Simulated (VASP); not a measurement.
# TmGa3Hg3As2N4 (P1) in VASP: single point with PBE

Aim: the single point of TmGa3Hg3As2N4 with PBE.

All numbers are computed with VASP 6.6.1; they aren't measurements. Logs are shortened: lines on timing, memory, paths and dates and some standing lists are left out, and cuts for length are marked.

### 1 The cell of the first run

The typed cell holds 13 atoms: a = 3.214 Å, b = 8.382 Å, c = 9.823 Å, α = 85.10°, β = 81.21°, γ = 79.91°.

### 2 Single point, PBE

The input, INCAR:

```
SYSTEM = TmGa3Hg3As2N4
PREC     = Accurate       ! precision mode
ENCUT    = 600            ! plane-wave cutoff, eV
EDIFF    = 1E-6           ! SCF threshold, eV
ISMEAR   = 0              ! smearing method
SIGMA    = 0.2            ! smearing width, eV
LREAL    = .FALSE.        ! projectors in reciprocal space
LASPH    = .TRUE.         ! aspherical terms in the spheres
NELM     = 200            ! most SCF steps
ALGO     = Normal         ! electronic algorithm
ISIF     = 2              ! what is computed and relaxed
LWAVE    = .FALSE.        ! write WAVECAR
LCHARG   = .TRUE.         ! write CHGCAR
GGA      = PE             ! functional
LELF     = .TRUE.         ! ELF
LVHAR    = .TRUE.       
NBANDS   = 69             ! bands
GGA_COMPAT= .FALSE.      
LMAXMIX  = 6              ! l up to which the mixer works
```

The input, KPOINTS:

```
regular mesh
0
G
  8 4 2
  0 0 0
```

The input, POSCAR:

```
TmGa3Hg3As2N4
1.0
    3.2138283244      0.0000000000      0.0000000000
    1.4686790343      8.2521076067      0.0000000000
    1.5007012565      0.5845596767      9.6898503132
Tm Ga Hg As N
1 3 3 2 4
Direct
    0.7545970000      0.9388560000      0.0431420000
    0.0359860000      0.3179130000      0.0616480000
    0.9632880000      0.6929880000      0.8500900000
    0.6331510000      0.3447050000      0.8242540000
    0.8564760000      0.3077690000      0.4139770000
    0.3131070000      0.6319440000      0.2308630000
    0.0558370000      0.7879300000      0.5856290000
    0.1409010000      0.9215020000      0.3096220000
    0.7997330000      0.1513890000      0.6413340000
    0.0558920000      0.4612700000      0.8753650000
    0.9047550000      0.4389460000      0.2220590000
    0.3717210000      0.8030180000      0.9356760000
    0.6145560000      0.2017700000      0.0063420000
```

Potentials or basis: VASP PAW PBE potentials, release 64 (Tm_3, Ga_d, Hg, As, N), 4f in core.

Run with:

```sh
$ cat potpaw_PBE.64/Tm_3/POTCAR potpaw_PBE.64/Ga_d/POTCAR potpaw_PBE.64/Hg/POTCAR potpaw_PBE.64/As/POTCAR potpaw_PBE.64/N/POTCAR > POTCAR
$ mpirun -np 1 vasp_std > vasp.out
```

OUTCAR:

```text
SYSTEM = TmGa3Hg3As2N4
   PREC = Accurate
   ENCUT = 600
   EDIFF = 1E-6
   ISMEAR = 0
   LREAL = .FALSE.
   LASPH = .TRUE.
   NELM = 200
   ISIF = 2
   GGA = PE

 ion  position               nearest neighbor table
   1  0.755  0.939  0.043-  13 2.18  12 2.24  12 2.26   3 2.84   8 3.04   8 3.05   6 3.42   6 3.44

   2  0.036  0.318  0.062-  11 1.90  13 1.96  13 1.96  10 2.10   4 2.80   4 2.81
   3  0.963  0.693  0.850-  10 1.91  12 2.04  12 2.05   7 2.64   1 2.84
   4  0.633  0.345  0.824-  10 1.95  10 1.95  13 2.07   9 2.46   2 2.80   2 2.81
   5  0.856  0.308  0.414-  11 2.10   9 2.49   6 3.48   6 3.54
   6  0.313  0.632  0.231-  11 2.27  11 2.27   8 2.55   1 3.42   1 3.44   5 3.48   5 3.54   7 3.75

   7  0.056  0.788  0.586-   3 2.64   8 2.84   9 3.09   6 3.75
   8  0.141  0.922  0.310-   6 2.55   7 2.84   1 3.04   1 3.05
   9  0.800  0.151  0.641-   4 2.46   5 2.49   7 3.09
  10  0.056  0.461  0.875-   3 1.91   4 1.95   4 1.95   2 2.10
  11  0.905  0.439  0.222-   2 1.90   5 2.10   6 2.27   6 2.27
  12  0.372  0.803  0.936-   3 2.04   3 2.05   1 2.24   1 2.26
  13  0.615  0.202  0.006-   2 1.96   2 1.96   4 2.07   1 2.18

  Warning from LATTYP: Got some problem with cell dimensions!
  Tried to take original basis but could not verify dimensions!
  LATTYP: Found a triclinic cell.
 ALAT       =     9.6274991007
 B/A-ratio  =     1.2834691478
 C/A-ratio  =     0.3338175668
 COS(alpha) =     0.0025915080
 COS(beta)  =     0.5150847133
 COS(gamma) =     0.5332091083

  Lattice vectors:

 A1 = (  -4.9589776145,   8.2521076067,   0.0000000000)
 A2 = (  -0.0320222222,   7.6675479300,  -9.6898503132)
 A3 = (  -3.2138283244,   0.0000000000,   0.0000000000)

Analysis of symmetry for initial positions (statically):
=====================================================================
 Subroutine PRICEL returns:
 Original cell was already a primitive cell.

 Routine SETGRP: Setting up the symmetry group for a
 triclinic supercell.

 Subroutine GETGRP returns: Found  1 space group operations
 (whereof  1 operations were pure point group operations)
 out of a pool of  2 trial point group operations.

The static configuration has the point symmetry C_1 .

Analysis of symmetry for dynamics (positions and initial velocities):
=====================================================================
 Subroutine PRICEL returns:
 Original cell was already a primitive cell.

 Routine SETGRP: Setting up the symmetry group for a
 triclinic supercell.

 Subroutine GETGRP returns: Found  1 space group operations
 (whereof  1 operations were pure point group operations)
 out of a pool of  2 trial point group operations.

The dynamic configuration has the point symmetry C_1 .

 Subroutine INISYM returns: Found  1 space group operations
 (whereof  1 operations are pure point group operations),
 and found     1 'primitive' translations

----------------------------------------------------------------------------------------

                                     Primitive cell

  volume of cell :     256.9831

  direct lattice vectors                    reciprocal lattice vectors
     3.213828324  0.000000000  0.000000000     0.311155388 -0.055378264 -0.044848926
     1.468679034  8.252107607  0.000000000     0.000000000  0.121181163 -0.007310497
     1.500701256  0.584559677  9.689850313     0.000000000  0.000000000  0.103200769

  length of vectors
     3.213828324  8.381783704  9.822780328     0.319211300  0.121401473  0.103200769

  position of ions in fractional coordinates (direct lattice)
     0.754597000  0.938856000  0.043142000
     0.035986000  0.317913000  0.061648000
     0.963288000  0.692988000  0.850090000
     0.633151000  0.344705000  0.824254000
     0.856476000  0.307769000  0.413977000
     0.313107000  0.631944000  0.230863000
     0.055837000  0.787930000  0.585629000
     0.140901000  0.921502000  0.309622000
     0.799733000  0.151389000  0.641334000
     0.055892000  0.461270000  0.875365000
     0.904755000  0.438946000  0.222059000
     0.371721000  0.803018000  0.935676000
     0.614556000  0.201770000  0.006342000

  ion indices of the primitive-cell ions
   primitive index   ion index
                 1           1
                 2           2
                 3           3
                 4           4
                 5           5
                 6           6
                 7           7
                 8           8
                 9           9
                10          10
                11          11
                12          12
                13          13

----------------------------------------------------------------------------------------

 KPOINTS: regular mesh

Automatic generation of k-mesh.
 Grid dimensions read from file:
 generate k-points for:    8    4    2

 Generating k-lattice:

  Cartesian coordinates                     Fractional coordinates (reciprocal lattice)
     0.038894424 -0.006922283 -0.005606116     0.125000000 -0.000000000  0.000000000
     0.000000000  0.030295291 -0.001827624     0.000000000  0.250000000  0.000000000
     0.000000000  0.000000000  0.051600384     0.000000000  0.000000000  0.500000000

  Length of vectors
     0.039901412  0.030350368  0.051600384

  Shift w.r.t. Gamma in fractional coordinates (k-lattice)
     0.000000000  0.000000000  0.000000000

 Subroutine IBZKPT returns following result:
 ===========================================

 Found     36 irreducible k-points:

 Following reciprocal coordinates:
            Coordinates               Weight
  0.000000  0.000000  0.000000      1.000000
  0.125000 -0.000000 -0.000000      2.000000
  0.250000 -0.000000 -0.000000      2.000000
  0.375000 -0.000000 -0.000000      2.000000
  0.500000 -0.000000 -0.000000      1.000000
  0.000000  0.250000  0.000000      2.000000
[... 16 lines left out ...]
  0.500000 -0.000000  0.500000      1.000000
  0.000000  0.250000  0.500000      2.000000
 [... further k-points ...]
   k-points           NKPTS =     36   k-points in BZ     NKDIM =     36   number of bands    NBANDS=     69
   number of dos      NEDOS =    301   number of ions     NIONS =     13
   total plane-waves  NPLWV = 156800
   dimension x,y,z NGX =    28 NGY =   70 NGZ =   80
   dimension x,y,z NGXF=    56 NGYF=  140 NGZF=  160
   ions per type =               1   3   3   2   4
   NGX,Y,Z   is equivalent  to a cutoff of  14.48, 13.88, 13.54 a.u.
   NGXF,Y,Z  is equivalent  to a cutoff of  28.97, 27.77, 27.08 a.u.
 SYSTEM =  TmGa3Hg3As2N4
   PREC   = accura    normal or accurate (medium, high low for compatibility)
   ISTART =      0    job   : 0-new  1-cont  2-samecut
   ICHARG =      2    charge: 1-file 2-atom 10-const
   ISPIN  =      1    spin polarized calculation?
   LNONCOLLINEAR =      F non collinear calculations
   LSORBIT =      F    spin-orbit coupling
   LASPH  =      T    aspherical Exc in radial PAW
   ENCUT  =  600.0 eV  44.10 Ry    6.64 a.u.   6.42 16.74 19.62*2*pi/ulx,y,z
   NELM   =    200;   NELMIN=  2; NELMDL= -5     # of ELM steps
   EDIFF  = 0.1E-05   stopping-criterion for ELM
   LREAL  =      F    real-space projection
   EDIFFG = 0.1E-04   stopping-criterion for IOM
   NSW    =      0    number of steps for IOM
   IBRION =     -1    ionic relax: 0-MD 1-quasi-New 2-CG
   NFREE  =      0    steps in history (QN), initial steepest desc. (CG)
   ISIF   =      2    stress and relaxation
   ISYM   =      2    0-nonsym 1-usesym 2-fastsym
   POTIM  = 0.5000    time-step for ionic-motion
   TEBEG  =    0.0;   TEEND  =   0.0 temperature during run
   PSTRESS=    0.0 pullay stress
   NELECT =     114.0000    total number of electrons
   NUPDOWN=      -1.0000    fix difference up-down
   EMIN   =  10.00;   EMAX   =-10.00  energy-range for DOS
   EFERMI =   0.00;   METHOD = LEGACY
   ISMEAR =     0;   SIGMA  =   0.20  broadening in eV -4-tet -1-fermi 0-gaus
   EFERMI_NEDOS =   21; number of points for ismear=-14 and -15
   IALGO  =     38    algorithm
   IMIX   =      4    mixing-type and parameters
     AMIX     =   0.40;   BMIX     =  1.00
     AMIX_MAG =   1.60;   BMIX_MAG =  1.00
  volume/ion in A,a.u.               =      19.77       133.40
  Fermi-wavevector in a.u.,A,eV,Ry     =   1.248557  2.359430 21.210035  1.558894
  Thomas-Fermi vector in A             =   2.382638
   LORBIT       =      0    0 simple, 1 ext, 2 COOP (PROOUT), +10 PAW based schemes
   GGA     = PE    functional components
   LHFCALC =     F    Hartree Fock is set to
   AEXX    =    0.0000 exact exchange contribution
   IVDW    =     0    specifies the selected vdW correction
   LEPSILON=     F    determine dielectric tensor
   LRPA    =     F    only Hartree local field effects (RPA)
 non-spin polarized calculation
 Gauss-broadening in eV      SIGMA  =   0.20
  energy-cutoff  :      600.00
  volume of cell :      256.98
 maximum number of plane-waves:      8626
 NGX is ok and might be reduce to    28
   NGX = 13   NGY = 33   NGZ = 39

 number of electron     114.0000005 magnetization

 Free energy of the ion-electron system (eV)
  ---------------------------------------------------
  ext. energy  EPLUGINS =         0.00000000
  ---------------------------------------------------
  free energy    TOTEN  =       -57.59627188 eV

  energy without entropy =      -57.53374664  energy(sigma->0) =      -57.56500926

 E-fermi :   2.6192     XC(G=0):  -9.8205

 val. band max:        2.6150544353   @ k =   0.2500   0.5000   0.5000
 cond. band min:       2.6215055980   @ k =  -0.2500   0.2500   0.5000
 fundamental gap:      0.0064511627
 Fermi energy:         2.6191529827

 k-point     1 :       0.0000    0.0000    0.0000
  band No.  band energies     occupation
      1     -21.9977      2.00000
      2     -21.8948      2.00000
      3     -21.6005      2.00000
      4     -13.0886      2.00000
      5     -12.5468      2.00000
      6     -12.2534      2.00000
[... 61 lines left out ...]
     68       7.5275      0.00000
     69       8.2785      0.00000
[... 1654 lines left out ...]
     68       7.8645      0.00000
     69       8.2702      0.00000

 [... further k-points ...]

------------------------ aborting loop because EDIFF is reached ----------------------------------------

  FORCE on cell =-STRESS in cart. coord.  units (eV):
  Direction    XX          YY          ZZ          XY          YZ          ZX
  --------------------------------------------------------------------------------------
  -------------------------------------------------------------------------------------
  Total        1.0549412      0.9658762      0.5370158      0.0265113     -0.1673120     -0.0065098
  in kB        6.5770967      6.0218152      3.3480581      0.1652863     -1.0431172     -0.0405858
  external PRESSURE =       5.3156567 kB  Pullay stress =       0.0000000 kB

 VOLUME and BASIS-vectors are now :
 -----------------------------------------------------------------------------
  energy-cutoff  :      600.00
  volume of cell :      256.98
      direct lattice vectors                 reciprocal lattice vectors
     3.213828324  0.000000000  0.000000000     0.311155388 -0.055378264 -0.044848926
     1.468679034  8.252107607  0.000000000     0.000000000  0.121181163 -0.007310497
     1.500701256  0.584559677  9.689850313     0.000000000  0.000000000  0.103200769

 POSITION                                       TOTAL-FORCE (eV/Angst)
 -----------------------------------------------------------------------------------
      3.86877      7.77276      0.41804         0.017580     -0.065106      0.169896
      0.67508      2.65949      0.59736         0.003531     -0.054544     -0.028290
      5.38935      6.21554      8.23724         0.001603     -0.004561      0.071894
      3.77806      3.32637      7.98690         0.000200     -0.052174     -0.072514
      3.82584      2.78174      4.01138        -0.002607     -0.147488      0.196023
      2.28085      5.34982      2.23703        -0.004348      0.111568     -0.009886
      2.21552      6.84442      5.67466        -0.000028      0.072884     -0.101634
      2.27087      7.78533      3.00019         0.004574      0.096906      0.046127
      3.75500      1.62418      6.21443        -0.010247     -0.038700      0.044136
      2.17075      4.31815      8.48216         0.003733      0.061436     -0.016382
      3.88564      3.75204      2.15172         0.009810     -0.049369     -0.194635
      3.77819      7.17355      9.06656        -0.017386     -0.103509     -0.104790
      2.28093      1.66874      0.06145        -0.006415      0.172657      0.000054
 -----------------------------------------------------------------------------------
    total drift:                                0.000602      0.000571      0.000189

  FREE ENERGIE OF THE ION-ELECTRON SYSTEM (eV)
  ---------------------------------------------------
  free  energy   TOTEN  =       -57.5962718794 eV

  energy  without entropy=      -57.5337466426  energy(sigma->0) =      -57.56500926
```

Wall time 10 min (1 thread of Intel Xeon 6975P-C (Granite Rapids), shared host); peak memory 0.9 GiB.

Results:

| Quantity | Value |
| --- | --- |
| Free energy | -57.5963 eV |
| Pressure | 0.5 GPa |
| Largest force | 0.245 eV/Å |
| Band gap on the k mesh | zero (bands 57 and 58 overlap by 1.77 eV) |

Forces on the atoms (eV/Å):
```
Tm   0.018 -0.065  0.170
Ga   0.004 -0.055 -0.028
Ga   0.002 -0.005  0.072
Ga   0.000 -0.052 -0.073
Hg  -0.003 -0.147  0.196
Hg  -0.004  0.112 -0.010
Hg   0.000  0.073 -0.102
As   0.005  0.097  0.046
As  -0.010 -0.039  0.044
N    0.004  0.061 -0.016
N    0.010 -0.049 -0.195
N   -0.017 -0.104 -0.105
N   -0.006  0.173  0.000
```

Stress tensor (GPa, compression positive):
```
 0.66  0.02  0.00
 0.02  0.60 -0.10
 0.00 -0.10  0.33
```

Caveat: spin-orbit coupling is left out, which moves the levels of the heavy elements; the 4f electrons are frozen in the core, so they carry no moment and show no levels; the run has no spin polarisation.
